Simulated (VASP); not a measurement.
Here is a VASP 6.6.1 calculation.

Contents of INCAR:

```
ALGO     = Normal         # electronic algorithm
EDIFF    = 1E-6           # SCF threshold, eV
ENCUT    = 520            # plane-wave cutoff, eV
GGA      = PE             # functional
ISIF     = 2              # what is computed and relaxed
ISMEAR   = 0              # smearing method
LASPH    = True           # aspherical terms in the spheres
LCHARG   = False          # write CHGCAR
LREAL    = False          # projectors in reciprocal space
LWAVE    = False          # write WAVECAR
NBANDS   = 50             # bands
NELM     = 100            # most SCF steps
PREC     = Accurate       # precision mode
SIGMA    = 0.1            # smearing width, eV
```

KPOINTS

```
k-points
0
Gamma
  3 3 1
```

POSCAR

```
Ba2ReBiO6
1.0
    6.1079500000      0.0000000000      0.0000000000
   -2.8507150000      5.3886190000      0.0000000000
    0.0000000000      0.0000000000     15.0678320000
O Re Bi Ba
6 1 1 2
Direct
    0.4891779395      0.0500135563      0.2086742804
    0.8009682264      0.2143682825      0.0446585149
    0.7881646352      0.7159158961      0.0409315687
    0.4767254334      0.5635902260      0.2072775300
    0.3078050445      0.2411348808      0.0417817241
    0.9722853099      0.5631071709      0.2147470850
    0.3211686651      0.7411193851      0.2882170441
    0.6441093327      0.3984872562      0.1192442284
    0.3100576011      0.7068410292      0.0425204502
    0.9790978780      0.0608475010      0.2040457446
```

Potentials or basis: VASP PAW PBE potentials, release 64 (O, Re, Bi_d, Ba_sv).

Launch:

```console
$ cat potpaw_PBE.64/O/POTCAR potpaw_PBE.64/Re/POTCAR potpaw_PBE.64/Bi_d/POTCAR potpaw_PBE.64/Ba_sv/POTCAR > POTCAR
$ mpirun -np 1 vasp_std > vasp.out
```

Question: Estimate the largest force.

Answer: 6.786 eV/Å.

Question: Predict the band gap on the k mesh.

Answer: Zero (bands 39 and 40 overlap by 0.05 eV).

Forces on the atoms (eV/Å):
```
O   -0.220 -3.165  2.982
O   -0.050  0.158  1.531
O    0.137  0.185  1.323
O   -2.887  1.585  2.827
O    0.312  0.158  1.798
O    2.758  1.611  2.387
Re  -0.128  0.008 -6.785
Bi   0.159 -0.677 -3.500
Ba   0.010  0.131 -0.493
Ba  -0.092  0.004 -2.070
```

Caveat: the k points lie up to 0.39 Å⁻¹ apart; spin-orbit coupling is left out, which moves the levels of the heavy elements.

Run time: the PBE single point behind this (10 atoms in its input) took 5.7 min of wall time on one MPI rank of Intel Xeon Platinum 8559C (Emerald Rapids). The host was shared, so the time is rough.
